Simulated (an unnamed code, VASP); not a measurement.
**W in VASP and in the unnamed code**

File INCAR:

```
SYSTEM = W
ALGO = Normal
EDIFF = 1E-7
ENCUT = 520
ISIF = 2
ISMEAR = -1
LASPH = .True.
LCHARG = .True.
LELF = .True.
LREAL = .False.
LVHAR = .True.
LWAVE = .False.
NBANDS = 13
NELM = 60
PREC = Accurate
SIGMA = 0.1
```

Contents of KPOINTS:

```
k-points
0
Gamma
  2 2 2
  0 0 0
```

POSCAR

```
W
1.0
   -1.5676867250      1.5676867250      1.5676867250
    1.5676867250     -1.5676867250      1.5676867250
    1.5676867250      1.5676867250     -1.5676867250
W
1
Direct
    0.0000000000      0.0000000000      0.0000000000
```

Input for the unnamed code:

```yaml
crystal:
  lattice:
    - [-1.567686725, 1.567686725, 1.567686725]
    - [1.567686725, -1.567686725, 1.567686725]
    - [1.567686725, 1.567686725, -1.567686725]
  atoms:
    - { symbol: W, position: [0.0, 0.0, 0.0] }
hamiltonian:
  xc: lda
  pseudopotentials:
    kind: paw
    paw:
      W: "pseudopotentials/W.paw"
basis:
  ecutwfc: 420
  fft_grid_basis: typed
kpoints:
  mp_grid: { grid: [2, 2, 2], shift: [0, 0, 0] }
magnetization:
  spin_polarized: false
scf:
  occupations: { method: fermi_dirac, width: 0.1 }
  lower_state_search: "off"
output:
  stress: true
  write_density: true
  write_potential: true
  elf: true
  volumetric_format: npy
```

Alike in both runs: task single point; functional LDA; k mesh 2 × 2 × 2; occupations fermi-dirac, width 0.1 eV; no spin polarisation.

```csv
,VASP,unnamed code
version,VASP 6.6.1,unnamed code
potentials or method,"VASP PAW LDA potentials, release 64 (W_sv), cutoff 520 eV","plane waves (420 eV) with PAW, scalar-relativistic"
valence electrons in the cell,14,14
```

|  | VASP | unnamed code | unnamed code less VASP |
| --- | --- | --- | --- |
| pressure (GPa) | 17.8 | 15.5 | -2.37 |

LDA's correlation is that of Perdew and Zunger in VASP and of Perdew and Wang (1992) in the unnamed code.

The k mesh is coarse, so the values compare programs but aren't converged. Spin-orbit coupling is off throughout.

Cost of the runs:

|  | VASP | unnamed code |
| --- | --- | --- |
| wall time | not given | 0.26 s |
| run on | 1 core | 2 threads |
| processor | Intel Xeon 6975P-C (Granite Rapids) | Arm Neoverse V2 |
| launch command | `mpirun -np 1 vasp_std > vasp.out` | `dft run input.yaml --threads 2 --pin off --max-ram 5120MiB --backend cpu --events-out ev --progress --plain --runs-dir out` |

Each time is that of a single run on a shared host, so it is rough. A run may also have computed things that aren't shown. The unnamed code was a development build. These times show the scale of the cost.
